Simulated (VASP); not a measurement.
Crystal: NiSb.

```
Sb Ni
1.0
     3.92800    0.00000    0.00000
    -1.96400    3.40175    0.00000
     0.00000    0.00000    5.12000
Sb Ni
2 2
Cartesian
  1.9640 1.1339 3.8400
  0.0000 2.2678 1.2800
  0.0000 0.0000 2.5600
  0.0000 0.0000 0.0000
```

Program: VASP 6.6.1. Alike in all runs: task single point; level PBE; potentials or basis VASP PAW PBE potentials, release 64 (Sb_d_GW, Ni_sv_GW); spin collinear, ferromagnetic start; cell as given; k mesh 7 × 7 × 5; cutoff (eV) 690; smearing fermi-dirac 0.05 eV.

Q: Order these runs on this cell by their pressure, lowest first.
A. fixed moment (μB) 2.0
B. fixed moment (μB) 3.0
C. fixed moment (μB) 1.0

A: C (4.6 GPa), A (7.5 GPa), B (11.3 GPa).

Caveats: the cell stands under pressure; the total moment is fixed, so each spin has its own Fermi level and the state may be an excited one.

Time and hardware: 3 timed runs behind this (PBE single point; inputs of 4 atoms) took 4.3 to 16 min of wall time each, on one MPI rank of various AMD EPYC and Intel Xeon processors. The hosts were shared with other jobs, which can slow a run.
